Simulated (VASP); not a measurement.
# TaSe2 in VASP: settings compared

TaSe2 is run at these levels: PBE, LDA, PBE+D3(BJ); tasks: single point.

Program: VASP 6.6.1. These are calculated values, not measurements. Logs are shortened: lines on timing, memory, paths and dates and some standing lists are left out, and cuts for length are marked.

## (1) The cell of the first run

The cell holds a slab with vacuum, 3 atoms: a = 3.471 Å, b = 3.471 Å, c = 26.704 Å, α = 90.00°, β = 90.00°, γ = 120.00°.

## (2) Single point, PBE

Contents of INCAR:

```
  ALGO = Normal
  DIPOL = 0.5 0.5 0.500
  EDIFF = 1E-6
  ENCUT = 400
  GGA = PE
  GGA_COMPAT = F
  IDIPOL = 3
  ISIF = 2
  ISMEAR = 0
  LASPH = T
  LCHARG = F
  LDIPOL = T
  LREAL = F
  LWAVE = F
  NBANDS = 18
  NELM = 120
  NELMDL = -8
  PREC = Accurate
  SIGMA = 0.05
```

Contents of KPOINTS:

```
k-points
0
Gamma
  12 12 1
```

Contents of POSCAR:

```
TaSe2
1.0
    3.4711798160      0.0000000000      0.0000000000
   -1.7355899080      3.0061299010      0.0000000000
    0.0000000000      0.0000000000     26.7041870120
Se Ta
2 1
Direct
    0.3333333333      0.6666666667      0.4372365557
    0.3333333333      0.6666666667      0.5627634443
    0.6666666667      0.3333333333      0.5000000000
```

Potentials or basis: VASP PAW PBE potentials, release 64 (Se, Ta_pv).

The run is started by

```sh
$ cat potpaw_PBE.64/Se/POTCAR potpaw_PBE.64/Ta_pv/POTCAR > POTCAR
$ mpirun -np 1 vasp_std > vasp.out
```

OUTCAR:

```text
EDIFF = 1E-6
   ENCUT = 400
   GGA = PE
   ISIF = 2
   ISMEAR = 0
   LASPH = T
   LREAL = F
   NELM = 120
   NELMDL = -8
   PREC = Accurate

 ion  position               nearest neighbor table
   1  0.333  0.667  0.437-   3 2.61   3 2.61   3 2.61
   2  0.333  0.667  0.563-   3 2.61   3 2.61   3 2.61
   3  0.667  0.333  0.500-   1 2.61   2 2.61   1 2.61   2 2.61   1 2.61   2 2.61

  LATTYP: Found a hexagonal cell.
 ALAT       =     3.4711798160
 C/A-ratio  =     7.6931154327

  Lattice vectors:

 A1 = (   3.4711798160,   0.0000000000,   0.0000000000)
 A2 = (  -1.7355899080,   3.0061299010,   0.0000000000)
 A3 = (   0.0000000000,   0.0000000000,  26.7041870120)

Analysis of symmetry for initial positions (statically):
=====================================================================
 Subroutine PRICEL returns:
 Original cell was already a primitive cell.

 Routine SETGRP: Setting up the symmetry group for a
 hexagonal supercell.

 Subroutine GETGRP returns: Found 12 space group operations
 (whereof 12 operations were pure point group operations)
 out of a pool of 24 trial point group operations.

The static configuration has the point symmetry D_3h.

Analysis of symmetry for dynamics (positions and initial velocities):
=====================================================================
 Subroutine PRICEL returns:
 Original cell was already a primitive cell.

 Routine SETGRP: Setting up the symmetry group for a
 hexagonal supercell.

 Subroutine GETGRP returns: Found 12 space group operations
 (whereof 12 operations were pure point group operations)
 out of a pool of 24 trial point group operations.

The dynamic configuration has the point symmetry D_3h.

 Subroutine INISYM returns: Found 12 space group operations
 (whereof 12 operations are pure point group operations),
 and found     1 'primitive' translations

----------------------------------------------------------------------------------------

                                     Primitive cell

  volume of cell :     278.6533

  direct lattice vectors                    reciprocal lattice vectors
     3.471179816  0.000000000  0.000000000     0.288086487  0.166326811  0.000000000
    -1.735589908  3.006129901  0.000000000     0.000000000  0.332653622  0.000000000
     0.000000000  0.000000000 26.704187012     0.000000000  0.000000000  0.037447311

  length of vectors
[... 83 lines left out ...]
   NFREE  =      0    steps in history (QN), initial steepest desc. (CG)
   ISIF   =      2    stress and relaxation
   ISYM   =      2    0-nonsym 1-usesym 2-fastsym
   POTIM  = 0.5000    time-step for ionic-motion
   TEBEG  =    0.0;   TEEND  =   0.0 temperature during run
   PSTRESS=    0.0 pullay stress
   NELECT =      23.0000    total number of electrons
   NUPDOWN=      -1.0000    fix difference up-down
   EMIN   =  10.00;   EMAX   =-10.00  energy-range for DOS
   EFERMI =   0.00;   METHOD = LEGACY
   ISMEAR =     0;   SIGMA  =   0.05  broadening in eV -4-tet -1-fermi 0-gaus
   EFERMI_NEDOS =   21; number of points for ismear=-14 and -15
   IALGO  =     38    algorithm
   IMIX   =      4    mixing-type and parameters
     AMIX     =   0.40;   BMIX     =  1.00
     AMIX_MAG =   1.60;   BMIX_MAG =  1.00
  volume/ion in A,a.u.               =      92.88       626.82
  Fermi-wavevector in a.u.,A,eV,Ry     =   0.712792  1.346981  6.912742  0.508072
  Thomas-Fermi vector in A             =   1.800260
   LORBIT       =      0    0 simple, 1 ext, 2 COOP (PROOUT), +10 PAW based schemes
   GGA     = PE    functional components
   LHFCALC =     F    Hartree Fock is set to
   AEXX    =    0.0000 exact exchange contribution
   IVDW    =     0    specifies the selected vdW correction
   LEPSILON=     F    determine dielectric tensor
   LRPA    =     F    only Hartree local field effects (RPA)
 non-spin polarized calculation
 Gauss-broadening in eV      SIGMA  =   0.05
  energy-cutoff  :      400.00
  volume of cell :      278.65
 maximum number of plane-waves:      5097
 NGX is ok and might be reduce to    24
   NGX = 11   NGY = 11   NGZ = 87

 dipolmoment           0.000000      0.000000      0.000000 electrons x Angstroem

 number of electron      22.9999989 magnetization

 dipolmoment           0.000000      0.000000     -0.000000 electrons x Angstroem

 Free energy of the ion-electron system (eV)
  ---------------------------------------------------
  ext. energy  EPLUGINS =         0.00000000
  ---------------------------------------------------
  free energy    TOTEN  =       -21.25763595 eV

  energy without entropy =      -21.25513031  energy(sigma->0) =      -21.25638313

 E-fermi :  -3.1728     XC(G=0):  -2.8567

 val. band max:       -3.2059258614   @ k =   0.1667   0.1667   0.0000
 cond. band min:      -3.0655712054   @ k =   0.3333   0.1667   0.0000
 fundamental gap:      0.1403546560
 Fermi energy:        -3.1728276768

 k-point     1 :       0.0000    0.0000    0.0000
  band No.  band energies     occupation
      1     -37.8107      2.00000
      2     -37.7603      2.00000
      3     -37.7603      2.00000
      4     -17.1272      2.00000
      5     -15.9406      2.00000
      6      -8.5451      2.00000
[... 376 lines left out ...]
      5     -15.1848      2.00000
      6      -7.6866      2.00000
[... 10 lines left out ...]
     17       3.0064      0.00000
     18       3.3919      0.00000

------------------------ aborting loop because EDIFF is reached ----------------------------------------

 vacuum level on the upper side and lower side of the slab       (xc-potential included)        -0.007        -0.007

  FORCE on cell =-STRESS in cart. coord.  units (eV):
  Direction    XX          YY          ZZ          XY          YZ          ZX
  --------------------------------------------------------------------------------------
  -------------------------------------------------------------------------------------
  Total        0.0526561      0.0526561      0.0754255      0.0000000     -0.0000000     -0.0000000
  in kB        0.3027574      0.3027574      0.4336754      0.0000000     -0.0000000     -0.0000000
  external PRESSURE =       0.3463968 kB  Pullay stress =       0.0000000 kB

 VOLUME and BASIS-vectors are now :
 -----------------------------------------------------------------------------
  energy-cutoff  :      400.00
  volume of cell :      278.65
      direct lattice vectors                 reciprocal lattice vectors
     3.471179816  0.000000000  0.000000000     0.288086487  0.166326811  0.000000000
    -1.735589908  3.006129901  0.000000000     0.000000000  0.332653622  0.000000000
     0.000000000  0.000000000 26.704187012     0.000000000  0.000000000  0.037447311

 POSITION                                       TOTAL-FORCE (eV/Angst)
 -----------------------------------------------------------------------------------
     -0.00000      2.00409     11.67605        -0.000000     -0.000000     -0.029520
     -0.00000      2.00409     15.02814        -0.000000      0.000000      0.029520
      1.73559      1.00204     13.35209         0.000000     -0.000000      0.000000
 -----------------------------------------------------------------------------------
    total drift:                               -0.000000      0.000000     -0.000000

  FREE ENERGIE OF THE ION-ELECTRON SYSTEM (eV)
  ---------------------------------------------------
  free  energy   TOTEN  =       -21.2576359539 eV

  energy  without entropy=      -21.2551303073  energy(sigma->0) =      -21.25638313

 vacuum level on the upper side and lower side of the slab         2.231         2.231
```

OSZICAR:

```text
N       E                     dE             d eps       ncg     rms          rms(c)
DAV:   1     0.117101134733E+03    0.11710E+03   -0.88700E+03   836   0.746E+02
DAV:   2    -0.972594680985E+01   -0.12683E+03   -0.12447E+03   888   0.171E+02
DAV:   3    -0.222907372608E+02   -0.12565E+02   -0.12502E+02  1012   0.537E+01
DAV:   4    -0.224746134124E+02   -0.18388E+00   -0.18328E+00   978   0.757E+00
[... 16 lines left out ...]
DAV:  21    -0.212576183311E+02   -0.38861E-04   -0.16977E-06   700   0.343E-03    0.163E-03
DAV:  22    -0.212576303994E+02   -0.12068E-04   -0.44620E-07   732   0.223E-03    0.142E-03
DAV:  23    -0.212576340356E+02   -0.36362E-05   -0.10399E-07   680   0.105E-03    0.615E-04
DAV:  24    -0.212576355414E+02   -0.15058E-05   -0.37413E-08   620   0.656E-04    0.155E-04
DAV:  25    -0.212576359539E+02   -0.41251E-06   -0.75197E-09   514   0.264E-04
   1 F= -.21257636E+02 E0= -.21256383E+02  d E =-.250565E-02
```

stdout:

```text
POSCAR found type information on POSCAR SeTa
 POSCAR found :  2 types and       3 ions
 scaLAPACK will be used
 LDA part: xc-table for (Slater+PW92), standard interpolation
 POSCAR, INCAR and KPOINTS ok, starting setup
 FFT: planning ... GRIDC
 FFT: planning ... GRID_SOFT
 FFT: planning ... GRID
 WAVECAR not read
 entering main loop
```

Run time: 2.3 min. Hardware: 1 thread of Intel Xeon Platinum 8259CL at 2.50GHz (Skylake/Cascade Lake), shared host; peak memory 0.33 GiB.

Results:

```yaml
Free_energy: -21.2576 eV
Largest_force: 0.030 eV/Å
```

Forces on the atoms (eV/Å):
```
Se   0.000  0.000 -0.030
Se   0.000  0.000  0.030
Ta   0.000  0.000  0.000
```

Levels at points of the mesh, in eV from the Fermi level:
| k point | band 9 | band 10 | band 11 | band 12 | band 13 | band 14 |
| --- | --- | --- | --- | --- | --- | --- |
| (0.00, 0.00, 0.00) | -1.53 | -0.86 | -0.86 | 0.72 | 3.19 | 3.19 |
| (0.50, 0.00, 0.00) | -2.46 | -1.49 | -0.91 | -0.32 | 3.10 | 3.43 |

Caveat: spin-orbit coupling is left out, which moves the levels of the heavy elements.

## (3) Single point, LDA

Contents of INCAR:

```
PREC = Accurate
ENCUT = 400
EDIFF = 1E-6
ISMEAR = 0
SIGMA = 0.05
LREAL = F
LASPH = T
NELM = 120
ALGO = Normal
ISIF = 2
LWAVE = F
LCHARG = F
LDIPOL = T
IDIPOL = 3
DIPOL = 0.5 0.5 0.500
GGA = CA
NBANDS = 18
GGA_COMPAT = F
NELMDL = -8
```

Contents of KPOINTS:

```
Automatic mesh
0
Gamma
  12 12 1
```

POSCAR is that of step 2.

Potentials or basis: VASP PAW LDA potentials, release 64 (Se, Ta_pv).

The run is started by

```sh
$ cat potpaw_LDA.64/Se/POTCAR potpaw_LDA.64/Ta_pv/POTCAR > POTCAR
$ mpirun -np 1 vasp_std > vasp.out
```

Wall time 2.1 min (1 thread of Intel Xeon Platinum 8259CL at 2.50GHz (Skylake/Cascade Lake), shared host); peak memory 0.28 GiB.

It converged, with:

```yaml
Free_energy: -23.4252 eV
Largest_force: 0.598 eV/Å
```

Forces on the atoms (eV/Å):
```
Se   0.000  0.000  0.598
Se   0.000  0.000 -0.598
Ta   0.000  0.000  0.000
```

Levels at points of the mesh, in eV from the Fermi level:
```csv
k point,band 9,band 10,band 11,band 12,band 13,band 14
"(0.00, 0.00, 0.00)",-1.48,-0.82,-0.82,0.71,3.20,3.20
"(0.50, 0.00, 0.00)",-2.42,-1.43,-0.84,-0.29,3.06,3.38
```

Caveat: spin-orbit coupling is left out, which moves the levels of the heavy elements.

## (4) Single point, PBE+D3(BJ)

Contents of INCAR:

```
PREC     = Accurate       # precision mode
ENCUT    = 400            # plane-wave cutoff, eV
EDIFF    = 1E-6           # SCF threshold, eV
ISMEAR   = 0              # smearing method
SIGMA    = 0.05           # smearing width, eV
LREAL    = False          # projectors in reciprocal space
LASPH    = True           # aspherical terms in the spheres
NELM     = 120            # most SCF steps
ALGO     = Normal         # electronic algorithm
ISIF     = 2              # what is computed and relaxed
LWAVE    = False          # write WAVECAR
LCHARG   = True           # write CHGCAR
LDIPOL   = True         
IDIPOL   = 3            
DIPOL    = 0.5 0.5 0.500
GGA      = PE             # functional
IVDW     = 12             # dispersion correction
LELF     = True           # ELF
LVHAR    = True         
LVACPOTAV= True         
NBANDS   = 18             # bands
GGA_COMPAT= False        
NELMDL   = -8
```

KPOINTS is that of step 3.

POSCAR is that of step 3.

Potentials or basis: VASP PAW PBE potentials, release 64 (Se, Ta_pv).

The run is started by

```sh
$ cat potpaw_PBE.64/Se/POTCAR potpaw_PBE.64/Ta_pv/POTCAR > POTCAR
$ mpirun -np 1 vasp_std > vasp.out
```

Wall time 2.2 min (1 thread of Intel Xeon Platinum 8259CL at 2.50GHz (Skylake/Cascade Lake), shared host); peak memory 0.34 GiB.

Results (log left out):

```yaml
Free_energy: -22.1836 eV
Largest_force: 0.069 eV/Å
Dispersion_energy_per_atom: -0.309 eV
```

Forces in eV/Å, atoms in the order of the input:
```
Se   0.000  0.000  0.069
Se   0.000  0.000 -0.069
Ta   0.000  0.000  0.000
```

Levels at points of the mesh, in eV from the Fermi level:
| k point | band 8 | band 9 | band 10 | band 11 | band 12 | band 13 | band 14 | band 15 |
| --- | --- | --- | --- | --- | --- | --- | --- | --- |
| (0.00, 0.00, 0.00) | -1.91 | -1.53 | -0.86 | -0.86 | 0.72 | 3.19 | 3.19 | 3.30 |
| (0.50, 0.00, 0.00) | -3.55 | -2.46 | -1.49 | -0.91 | -0.32 | 3.10 | 3.43 | 4.08 |

Caveat: spin-orbit coupling is left out, which moves the levels of the heavy elements.

## (5) Overview

| level | potentials or basis | gap on the mesh (eV) | largest force (eV/Å) |
| --- | --- | --- | --- |
| PBE | VASP PAW PBE potentials, release 64 (Se, Ta_pv) | none | 0.03 |
| LDA | VASP PAW LDA potentials, release 64 (Se, Ta_pv) | none | 0.60 |
| PBE+D3(BJ) | VASP PAW PBE potentials, release 64 (Se, Ta_pv) | none | 0.07 |

Alike in all rows: task single point; no spin polarisation; cell as given; k mesh 12 × 12 × 1; cutoff (eV) 400; smearing gaussian 0.05 eV.

Caveats: spin-orbit coupling is left out, which moves the levels of the heavy elements.

Total energies depend on the potentials used, so only differences within one code and one set of settings carry meaning.
